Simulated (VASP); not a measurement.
A run of VASP 6.6.1:

File INCAR:

```
SYSTEM = Au
PREC = Accurate ; ENCUT = 500
EDIFF = 1E-6 ; ISMEAR = -1
SIGMA = 0.03 ; LREAL = .FALSE.
LASPH = .TRUE. ; NELM = 200
ALGO = Normal ; ISIF = 2
LWAVE = .FALSE. ; LCHARG = .FALSE.
LMAXMIX = 4 ; LDAU = .TRUE.
LDAUTYPE = 2 ; LDAUL = 2
LDAUU = 8 ; LDAUJ = 0
LDAUPRINT = 1 ; GGA = PE
NBANDS = 12 ; GGA_COMPAT = .FALSE.
```

KPOINTS

```
Automatic mesh
0
G
  14 14 14
  0 0 0
```

The input POSCAR:

```
Au
1.0
    0.0000000000      2.0923130622      2.0923130622
    2.0923130622      0.0000000000      2.0923130622
    2.0923130622      2.0923130622      0.0000000000
Au
1
Direct
    0.0000000000      0.0000000000      0.0000000000
```

Potentials or basis: VASP PAW PBE potentials, release 64 (Au).

Command:

```sh
$ cat potpaw_PBE.64/Au/POTCAR > POTCAR
$ mpirun -np 1 vasp_std > vasp.out
```

Hardware: 1 thread of Intel Xeon 8481C, on a shared host.

Q: Estimate the wall time of this run.

A: Run time: 12 s on 1 thread of Intel Xeon 8481C, on a shared host, peak memory 0.15 GiB. Counts: scf iterations 11, k points 104.
